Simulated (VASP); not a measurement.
# In2Te2O (P6_3/mmc) in VASP: further runs, part 2 of 2

VASP 6.6.1. The steps go on from the part before.

**3. Single point, PBE**

This run uses another cell than the first one, of 26.03 Å³/atom.

INCAR

```
SYSTEM = In2Te2O
PREC = Accurate
ENCUT = 600
EDIFF = 1E-6
ISMEAR = 0
SIGMA = 0.15
LREAL = .FALSE.
LASPH = .TRUE.
NELM = 120
ALGO = Normal
ISIF = 2
LWAVE = .FALSE.
LCHARG = .FALSE.
GGA = PE
NBANDS = 55
GGA_COMPAT = .FALSE.
```

KPOINTS

```
Automatic mesh
0
G
  3 3 1
  0 0 0
```

POSCAR

```
In2Te2O
1.0
    4.7939221508      0.0000000000      0.0000000000
   -2.3969610754      4.1516583664      0.0000000000
    0.0000000000      0.0000000000     13.0764136114
In Te O
4 4 2
Direct
    0.3333333333      0.6666666667      0.5723379052
    0.6666666667      0.3333333333      0.4276620948
    0.6666666667      0.3333333333      0.0723379052
    0.3333333333      0.6666666667      0.9276620948
    0.0000000000      0.0000000000      0.1401317804
    0.0000000000      0.0000000000      0.8598682196
    0.0000000000      0.0000000000      0.6401317804
    0.0000000000      0.0000000000      0.3598682196
    0.3333333333      0.6666666667      0.2500000000
    0.6666666667      0.3333333333      0.7500000000
```

Potentials or basis: VASP PAW PBE potentials, release 64 (In_d, Te, O).

Run with:

```sh
$ cat potpaw_PBE.64/In_d/POTCAR potpaw_PBE.64/Te/POTCAR potpaw_PBE.64/O/POTCAR > POTCAR
$ mpirun -np 1 vasp_std > vasp.out
```

OUTCAR:

```text
SYSTEM = In2Te2O
   PREC = Accurate
   ENCUT = 600
   EDIFF = 1E-6
   ISMEAR = 0
   LREAL = .FALSE.
   LASPH = .TRUE.
   NELM = 120
   ISIF = 2
   GGA = PE

 ion  position               nearest neighbor table
   1  0.333  0.667  0.572-   7 2.91   7 2.91   7 2.91   2 3.35   2 3.35   2 3.35
   2  0.667  0.333  0.428-   8 2.91   8 2.91   8 2.91   1 3.35   1 3.35   1 3.35
   3  0.667  0.333  0.072-   5 2.91   5 2.91   5 2.91   4 3.35   4 3.35   4 3.35
   4  0.333  0.667  0.928-   6 2.91   6 2.91   6 2.91   3 3.35   3 3.35   3 3.35
   5  0.000  0.000  0.140-   8 2.87   3 2.91   3 2.91   3 2.91   6 3.66
   6  0.000  0.000  0.860-   7 2.87   4 2.91   4 2.91   4 2.91   5 3.66
   7  0.000  0.000  0.640-   6 2.87   1 2.91   1 2.91   1 2.91   8 3.66
   8  0.000  0.000  0.360-   5 2.87   2 2.91   2 2.91   2 2.91   7 3.66
   9  0.333  0.667  0.250-
  10  0.667  0.333  0.750-

  LATTYP: Found a hexagonal cell.
 ALAT       =     4.7939221508
 C/A-ratio  =     2.7277067086

  Lattice vectors:

 A1 = (   4.7939221508,   0.0000000000,   0.0000000000)
 A2 = (  -2.3969610754,   4.1516583664,   0.0000000000)
[... 184 lines left out ...]
      3      -8.8200      2.00000
      4      -8.8200      2.00000
      5      -8.8177      2.00000
      6      -8.8177      2.00000
[... 163 lines left out ...]
     54       9.6929      0.00000
     55      11.5335      0.00000

------------------------ aborting loop because EDIFF is reached ----------------------------------------

  FORCE on cell =-STRESS in cart. coord.  units (eV):
  Direction    XX          YY          ZZ          XY          YZ          ZX
  --------------------------------------------------------------------------------------
  -------------------------------------------------------------------------------------
  Total       -0.0106398     -0.0106398     -0.5588609      0.0000000      0.0000000      0.0000000
  in kB       -0.0655003     -0.0655003     -3.4404329      0.0000000      0.0000000      0.0000000
  external PRESSURE =      -1.1904778 kB  Pullay stress =       0.0000000 kB

 VOLUME and BASIS-vectors are now :
 -----------------------------------------------------------------------------
  energy-cutoff  :      600.00
  volume of cell :      260.26
      direct lattice vectors                 reciprocal lattice vectors
     4.793922151  0.000000000  0.000000000     0.208597463  0.120433802  0.000000000
    -2.396961075  4.151658366  0.000000000     0.000000000  0.240867603  0.000000000
     0.000000000  0.000000000 13.076413611     0.000000000  0.000000000  0.076473568

 POSITION                                       TOTAL-FORCE (eV/Angst)
 -----------------------------------------------------------------------------------
     -0.00000      2.76777      7.48413        -0.000000      0.000000      0.008514
      2.39696      1.38389      5.59229         0.000000     -0.000000     -0.008514
      2.39696      1.38389      0.94592        -0.000000      0.000000      0.008514
     -0.00000      2.76777     12.13049        -0.000000     -0.000000     -0.008514
      0.00000      0.00000      1.83242         0.000000     -0.000000      0.014895
      0.00000      0.00000     11.24399         0.000000     -0.000000     -0.014895
      0.00000      0.00000      8.37063         0.000000     -0.000000      0.014895
      0.00000      0.00000      4.70579         0.000000      0.000000     -0.014895
     -0.00000      2.76777      3.26910         0.000000      0.000000      0.000000
      2.39696      1.38389      9.80731         0.000000      0.000000      0.000000
 -----------------------------------------------------------------------------------
    total drift:                                0.000000     -0.000000      0.000000

  FREE ENERGIE OF THE ION-ELECTRON SYSTEM (eV)
  ---------------------------------------------------
  free  energy   TOTEN  =       -31.2362553581 eV

  energy  without entropy=      -31.2081677583  energy(sigma->0) =      -31.22221156
```

It used 160 s of CPU time on 1 thread of Intel Xeon 8481C, with other jobs on the host.

What came out:

```yaml
Free_energy: -31.2363 eV
Pressure: -0.1 GPa
Largest_force: 0.015 eV/Å
Band_gap_on_the_k_mesh: zero (bands 44 and 45 overlap by 1.58 eV)
```

Forces on the atoms (eV/Å):
```
In   0.000  0.000  0.009
In   0.000  0.000 -0.009
In   0.000  0.000  0.009
In   0.000  0.000 -0.009
Te   0.000  0.000  0.015
Te   0.000  0.000 -0.015
Te   0.000  0.000  0.015
Te   0.000  0.000 -0.015
O    0.000  0.000  0.000
O    0.000  0.000  0.000
```

Stress tensor (GPa, compression positive):
```
-0.01  0.00  0.00
 0.00 -0.01  0.00
 0.00  0.00 -0.34
```

Levels at points of the mesh, in eV from the Fermi level:
```
           k point  band 40  band 41  band 42  band 43  band 44  band 45  band 46  band 47  band 48  band 49
(0.00, 0.00, 0.00)    -1.21    -0.91    -0.91    -0.88    -0.88    -0.76    -0.72     0.41     1.66     1.80
```

Caveat: the k points lie up to 0.50 Å⁻¹ apart, too coarse for converged energies and pressures of a metal; spin-orbit coupling is left out, which moves the levels of the heavy elements.
